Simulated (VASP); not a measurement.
A run of VASP 6.6.1 is set up as follows.

INCAR

```
  PREC = Accurate
  ENCUT = 750
  EDIFF = 1E-7
  ISMEAR = 0
  SIGMA = 0.1
  LREAL = False
  LASPH = True
  NELM = 120
  ALGO = Normal
  ISIF = 3
  LWAVE = False
  LCHARG = False
  GGA = PE
  IBRION = 2
  NSW = 100
  EDIFFG = -0.01
  GGA_COMPAT = False
  NELMIN = 4
```

The input KPOINTS:

```
Automatic mesh
0
Gamma
  24 24 12
```

POSCAR

```
LiW
1.0
    2.7015833027      0.0000000000      0.0000000000
   -1.3507916513      2.3396397705      0.0000000000
    0.0000000000      0.0000000000      4.9863884949
Li W
1 1
Direct
    0.3333333333      0.6666666667      0.0000000000
    0.6666666667      0.3333333333      0.5000000000
```

Potentials or basis: VASP PAW PBE potentials, release 64 (Li_sv, W_sv).

The run is started by

```console
$ cat potpaw_PBE.64/Li_sv/POTCAR potpaw_PBE.64/W_sv/POTCAR > POTCAR
$ mpirun -np 1 vasp_std > vasp.out
```

Problem. Estimate the band gap on the k mesh.

Solution. Zero (an odd number of electrons rules out a gap without spin polarisation).

Final structure:
```xyz
2
Lattice="2.7016 0.0000 0.0000 -1.3508 2.3396 0.0000 0.0000 0.0000 4.9864" Properties=species:S:1:pos:R:3 pbc="T T T"
Li    0.0000    1.5598    0.0000
W     1.3508    0.7799    2.4932
```

Caveat: spin-orbit coupling is left out, which moves the levels of the heavy elements.

Cost: the PBE cell relaxation behind this (2 atoms in its input) took 5.4 min on one MPI rank of virtual AMD Turin. The host was shared with other jobs, which can slow a run.
